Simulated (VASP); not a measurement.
Set up this calculation in VASP 6.6.1, as the native input.

- Task: single point
- Functional: r2SCAN
- Potentials or basis: VASP PAW PBE potentials, release 64 (Si)
- Cutoff: 550 eV
- k mesh: 4 × 4 × 4
- Occupations: gaussian, width 0.01 eV
- Spin: no spin polarisation
- Dipole correction: no
- Further INCAR settings: ALGO = Normal; EDIFF = 1e-06; NBANDS = 11

The system is Si.

```xyz
2
Lattice="0.0000 2.7221 2.7221 2.7221 0.0000 2.7221 2.7221 2.7221 0.0000" Properties=species:S:1:pos:R:3 pbc="T T T"
Si    1.3611    1.3611    1.3611
Si    0.0000    0.0000    0.0000
```

The input as run:

POSCAR

```
Si
1.0
    0.0000000000      2.7221197381      2.7221197381
    2.7221197381      0.0000000000      2.7221197381
    2.7221197381      2.7221197381      0.0000000000
Si
2
Direct
    0.2500000000      0.2500000000      0.2500000000
    0.0000000000      0.0000000000      0.0000000000
```

INCAR.step1

```
SYSTEM = Si
PREC = Accurate
ENCUT = 550
ISMEAR = 0
SIGMA = 0.01
LREAL = .False.
LASPH = .True.
NELM = 120
NBANDS = 11
GGA = PE
ALGO = Normal
EDIFF = 1E-5
LWAVE = .True.
LCHARG = .False.
GGA_COMPAT = .False.
```

INCAR.step2

```
SYSTEM = Si
PREC = Accurate
ENCUT = 550
EDIFF = 1E-6
ISMEAR = 0
SIGMA = 0.01
LREAL = .False.
LASPH = .True.
NELM = 120
ALGO = Normal
ISIF = 2
LWAVE = .False.
LCHARG = .False.
METAGGA = R2SCAN
LMIXTAU = .True.
NBANDS = 11
ISTART = 1
GGA_COMPAT = .False.
```

KPOINTS

```
Automatic mesh
0
Gamma
  4 4 4
  0 0 0
```

Potentials or basis: VASP PAW PBE potentials, release 64 (Si).

Run with:

```console
$ cat potpaw_PBE.64/Si/POTCAR > POTCAR
$ cp INCAR.step1 INCAR
$ mpirun -np 1 vasp_std > vasp.out
$ cp INCAR.step2 INCAR
$ mpirun -np 1 vasp_std > vasp.out
```

It gave:

```json
{"Pressure": "0.4 GPa", "Band gap on the k mesh": "0.92 eV (least direct gap 2.75 eV)"}
```

Caveat: the k points lie up to 0.50 Å⁻¹ apart; the PAW data sets were made with another functional, which shifts forces and pressure a little.

Wall time 21 s on 1 thread of Intel Xeon 8481C, with other jobs on the host, peak memory 0.16 GiB.
